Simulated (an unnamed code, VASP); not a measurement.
Co in VASP and in the unnamed code

Contents of POSCAR:

```
Co
1.0
    0.0000000000      2.5201592304      2.5201592304
    2.5201592304      0.0000000000      2.5201592304
    2.5201592304      2.5201592304      0.0000000000
Co
2
Direct
    0.1250000000      0.1250000000      0.1250000000
    0.8750000000      0.8750000000      0.8750000000
```

File INCAR.step1:

```
SYSTEM = Co
  ALGO = Normal
  EDIFF = 1E-4
  ENCUT = 520
  GGA = PE
  ISMEAR = -1
  LASPH = .True.
  LCHARG = .False.
  LREAL = .False.
  LWAVE = .True.
  NBANDS = 16
  NELM = 100
  PREC = Accurate
  SIGMA = 0.1
```

The input INCAR.step2:

```
SYSTEM = Co
  ALGO = Normal
  EDIFF = 1E-7
  ENCUT = 520
  ISIF = 2
  ISMEAR = -1
  ISTART = 1
  LASPH = .True.
  LCHARG = .True.
  LELF = .True.
  LMIXTAU = .True.
  LREAL = .False.
  LVHAR = .True.
  LWAVE = .False.
  METAGGA = R2SCAN
  NBANDS = 16
  NELM = 100
  PREC = Accurate
  SIGMA = 0.1
```

The input KPOINTS:

```
k-points
0
Gamma
  13 13 13
  0 0 0
```

Input for the unnamed code:

```yaml
crystal:
  lattice:
    - [0.0, 2.5201592304, 2.5201592304]
    - [2.5201592304, 0.0, 2.5201592304]
    - [2.5201592304, 2.5201592304, 0.0]
  atoms:
    - { symbol: Co, position: [0.125, 0.125, 0.125] }
    - { symbol: Co, position: [0.875, 0.875, 0.875] }
hamiltonian:
  xc: r2scan
  pseudopotentials:
    kind: paw
    paw:
      Co: "pseudopotentials/Co.paw"
basis:
  ecutwfc: 500
  fft_grid_basis: typed
kpoints:
  mp_grid: { grid: [13, 13, 13], shift: [0, 0, 0] }
magnetization:
  spin_polarized: false
scf:
  occupations: { method: fermi_dirac, width: 0.1 }
  lower_state_search: "off"
output:
  stress: true
```

Alike in both runs: task single point; functional r2SCAN; k mesh 13 × 13 × 13; occupations fermi-dirac, width 0.1 eV; no spin polarisation.

|  | VASP | unnamed code |
| --- | --- | --- |
| version | VASP 6.6.1 | unnamed code |
| potentials or method | VASP PAW PBE potentials, release 64 (Co) | plane waves (500 eV) with PAW, scalar-relativistic |
| plane-wave cutoff (eV) | 520 | 500 |
| valence electrons in the cell | 18 | 34 |

|  | VASP | unnamed code | unnamed code less VASP |
| --- | --- | --- | --- |
| pressure (GPa) | -12.9 | -13.0 | -0.01 |

VASP's potentials were made for PBE, not for r2SCAN. VASP's potentials hold 18 valence electrons a cell and the unnamed code's 34, so a difference there can come from the potentials and not from the codes.

Time and hardware:

|  | VASP | unnamed code |
| --- | --- | --- |
| wall time | not given | 12 s |
| run on | 1 core | 1 thread |
| processor | AMD EPYC 9R45 (Zen 5) | Intel Xeon Platinum 8259CL (Skylake/Cascade Lake) |
| launch command | `mpirun -np 1 vasp_std > vasp.out` | `dft run input.yaml --threads 1 --pin off --max-ram 3584MiB --backend cpu --events-out ev --progress --plain --runs-dir out` |

Each run was timed once on a host shared with other jobs, which can slow it. A time includes anything else that the run computed. The unnamed code was a development build. These times show the scale of the cost.
